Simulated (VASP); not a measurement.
**BaTiO3: relaxation of cell and atoms with PBE**

Crystal: BaTiO3.

```
CELL_PARAMETERS angstrom
3.99980 0.00000 0.00000
0.00000 3.99980 0.00000
0.00000 0.00000 4.01800
ATOMIC_POSITIONS crystal
Ba 0.00000 0.00000 0.00000
Ti 0.50000 0.50000 0.49000
O 0.50000 0.50000 0.01900
O 0.50000 0.00000 0.51700
O 0.00000 0.50000 0.51700
```

```yaml
Program: VASP 6.6.1
Task: relaxation of cell and atoms
Functional: PBE
Potentials_or_basis: VASP PAW PBE potentials, release 64 (Ba_sv, Ti_sv, O)
Cutoff: 600 eV
k_mesh: 8 × 8 × 8
Occupations: gaussian, width 0.05 eV
Spin: collinear spin
Starting_moments: "[0.0, 1.0, 0.0, 0.0, 0.0] μB"
Dipole_correction: no
Further_INCAR_settings: ALGO = Normal; EDIFF = 1e-07; IBRION = 2; EDIFFG = -0.01; NSW = 80; ISIF = 3
```

The relaxed volume is 13.47 Å³/atom, the relaxed cell is a = 3.996 Å, b = 3.996 Å, c = 4.219 Å, α = 90.00°, β = 90.00°, γ = 90.00° and the space group after relaxing (to 0.1 Å) is P4mm (No. 99). The energy gained by relaxing is 11.3 meV/atom, the ionic steps are 18 and the pressure after relaxing is 0.1 GPa. The largest force after relaxing is 0.006 eV/Å, the band gap on the k mesh is 1.77 eV (least direct gap 2.34 eV) and the net moment is 0.00 μB per cell. The valence electrons inside the program's atomic spheres are Ba 7.95; Ti 10.24; O 5.02.

Forces in eV/Å, atoms in the order of the input:
```
Ba   0.000  0.000 -0.002
Ti   0.000  0.000 -0.006
O    0.000  0.000 -0.005
O    0.000  0.000  0.006
O    0.000  0.000  0.006
```

The path:
| step | energy change (eV) | largest force (eV/Å) | pressure (GPa) | volume (Å³) |
| --- | --- | --- | --- | --- |
| 1 | 0.0000 | 0.2767 | 4.04 | 64.28 |
| 2 | -0.0134 | 0.4542 | -3.15 | 67.34 |
| 3 | -0.0242 | 0.3757 | -0.43 | 66.09 |
| 4 | -0.0337 | 0.2259 | -0.19 | 66.20 |
| 5 | -0.0400 | 0.1169 | 0.41 | 66.37 |
| 6 | -0.0463 | 0.1177 | 0.04 | 66.74 |
| 7 | -0.0505 | 0.1741 | -0.43 | 67.42 |
| 8 | -0.0536 | 0.1304 | 0.31 | 67.08 |
| 9 | -0.0538 | 0.1151 | 0.56 | 66.97 |
| 10 | -0.0557 | 0.1117 | -0.08 | 67.26 |
| 11 | -0.0557 | 0.1286 | -0.19 | 67.31 |
| 12 | -0.0561 | 0.0848 | 0.19 | 67.28 |
| 13 | -0.0563 | 0.0287 | 0.05 | 67.29 |
| 14 | -0.0564 | 0.0135 | 0.01 | 67.33 |
| 15 | -0.0564 | 0.0163 | -0.01 | 67.36 |
| 16 | -0.0564 | 0.0109 | 0.04 | 67.35 |
| 17 | -0.0565 | 0.0096 | 0.11 | 67.35 |
| 18 | -0.0565 | 0.0061 | 0.08 | 67.37 |

Final structure:
```cif
data_structure
_symmetry_space_group_name_H-M 'P 1'
_symmetry_Int_Tables_number 1
_cell_length_a 3.9958
_cell_length_b 3.9958
_cell_length_c 4.2195
_cell_angle_alpha 90.000
_cell_angle_beta 90.000
_cell_angle_gamma 90.000
_cell_volume 67.37
loop_
_atom_site_label
_atom_site_type_symbol
_atom_site_fract_x
_atom_site_fract_y
_atom_site_fract_z
_atom_site_occupancy
Ba1 Ba 0.00000 0.00000 0.99083 1
Ti1 Ti 0.50000 0.50000 0.47198 1
O1 O 0.50000 0.50000 0.04151 1
O2 O 0.50000 0.00000 0.51934 1
O3 O 0.00000 0.50000 0.51934 1
```

Levels at points of the mesh, in eV from the valence-band top:
Spin up:
```tsv
k point	band 17	band 18	band 19	band 20	band 21	band 22	band 23	band 24
(0.00, 0.00, 0.00)	-1.32	-0.95	-0.57	-0.57	1.77	2.40	2.40	3.94
(0.50, 0.00, 0.00)	-1.96	-1.71	-1.59	-1.35	2.47	3.38	3.48	4.01
(0.50, 0.50, 0.00)	-2.06	-1.18	-1.18	-0.06	3.52	3.52	3.85	4.02
(0.00, 0.00, 0.50)	-2.07	-1.98	-0.74	-0.74	1.89	3.38	3.38	3.94
(0.50, 0.00, 0.50)	-1.87	-1.19	-1.10	-0.54	3.39	3.43	3.65	4.70
(0.50, 0.50, 0.50)	-2.65	-0.47	-0.47	0.00	3.89	3.89	4.01	5.87
```
Spin down:
```
           k point  band 18  band 19  band 20  band 21  band 22  band 23
(0.00, 0.00, 0.00)    -0.95    -0.57    -0.57     1.77     2.40     2.40
(0.50, 0.00, 0.00)    -1.71    -1.59    -1.35     2.47     3.38     3.48
(0.50, 0.50, 0.00)    -1.18    -1.18    -0.06     3.52     3.52     3.85
(0.00, 0.00, 0.50)    -1.98    -0.74    -0.74     1.89     3.38     3.38
(0.50, 0.00, 0.50)    -1.19    -1.10    -0.54     3.39     3.43     3.65
(0.50, 0.50, 0.50)    -0.47    -0.47     0.00     3.89     3.89     4.01
```

Wall time 25 min on 4 MPI ranks on Oxide Virtual Turin-like Processor, on a shared host, peak memory 0.37 GiB a rank.

Caveat: spin-orbit coupling is left out, which moves the levels of the heavy elements. Zero-point motion and thermal expansion aren't in these numbers.
